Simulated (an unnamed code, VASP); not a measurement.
SiB4Mo in VASP and in the unnamed code

```xyz
6
Lattice="3.0384 0.0000 0.0000 0.0000 3.0384 0.0000 0.0000 0.0000 6.0347" Properties=species:S:1:pos:R:3 pbc="T T T"
Si    1.5192    1.5192    3.0173
B     0.0000    0.0000    3.8240
B     1.5192    1.5192    0.9215
B     1.5192    1.5192    5.1131
B     0.0000    0.0000    2.2107
Mo    0.0000    0.0000    0.0000
```

Change from the starting cell: species swapped into the DyErC4 type (P4/mmm, No. 123).

Alike in both runs: functional PBE; k mesh 6 × 6 × 4; occupations gaussian, width 0.1 eV; no spin polarisation.

The unnamed code relaxed the structure, and its values are those at the end. VASP's run is a single point on that final structure, the one shown.

|  | VASP | unnamed code |
| --- | --- | --- |
| version | VASP 6.6.1 | unnamed code |
| potentials or method | VASP PAW PBE potentials, release 64 (Si, B, Mo_sv) | scalar-relativistic, plane waves, PAW |
| plane-wave cutoff (eV) | 520 | 420 |
| valence electrons in the cell | 30 | 30 |

```tsv
	VASP	unnamed code	unnamed code less VASP
gap on the k mesh at the Fermi level (eV)	none	none	-
pressure (GPa)	0.2	0.0	-0.18
rms of the force components (eV/Å)	0.007	0.001	-0.0062
```

A gap of «none» marks a metal or a gap that the smearing closes.

Run times:

- unnamed code: 29 s of wall time on 1 thread of an Arm Neoverse V1, started by `dft run input.yaml --threads 1 --pin off --max-ram 2560MiB --backend cpu --events-out ev --progress --plain --runs-dir out`.

Each time is that of a single run on a shared host, so it is rough. The unnamed code's time covers its whole relaxation, of 11 steps. The unnamed code was a development build.
